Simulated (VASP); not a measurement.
A run of VASP 6.6.1:

Contents of INCAR:

```
SYSTEM = Tl3BiO4
ALGO = Normal ; EDIFF = 1E-6
ENCUT = 1340 ; GGA = PE
GGA_COMPAT = .False. ; ISIF = 2
ISMEAR = 0 ; LASPH = .True.
LCHARG = .True. ; LELF = .True.
LREAL = .False. ; LVHAR = .True.
LWAVE = .False. ; NBANDS = 49
NELM = 120 ; PREC = Accurate
SIGMA = 0.02
```

File KPOINTS:

```
k-points
0
Gamma
  6 6 6
  0 0 0
```

The input POSCAR:

```
Tl3BiO4
1.0
   -3.5325237069      3.5325237069      3.5325237069
    3.5325237069     -3.5325237069      3.5325237069
    3.5325237069      3.5325237069     -3.5325237069
Tl Bi O
3 1 4
Direct
    0.5000000000      0.5000000000      0.0000000000
    0.0000000000      0.5000000000      0.5000000000
    0.5000000000      0.0000000000      0.5000000000
    0.0000000000      0.0000000000      0.0000000000
    0.3329133414      0.0000000000      0.0000000000
    0.0000000000      0.0000000000      0.3329133414
    0.6670866586      0.6670866586      0.6670866586
    0.0000000000      0.3329133414      0.0000000000
```

Potentials or basis: VASP PAW PBE potentials, release 64 (Tl_d, Bi_d, O_h).

Command:

```console
$ cat potpaw_PBE.64/Tl_d/POTCAR potpaw_PBE.64/Bi_d/POTCAR potpaw_PBE.64/O_h/POTCAR > POTCAR
$ mpirun -np 1 vasp_std > vasp.out
```

Hardware: 1 thread of Intel(R) Xeon(R) Platinum 8259CL CPU @ 2.50GHz (Skylake/Cascade Lake) (shared host).

**Question.** How long does it take, and how much memory?

**Answer.** It took 24 min on 1 thread of Intel(R) Xeon(R) Platinum 8259CL CPU @ 2.50GHz (Skylake/Cascade Lake), with other jobs on the host, peak memory 1.2 GiB. Counts: scf iterations 15, k points 16.
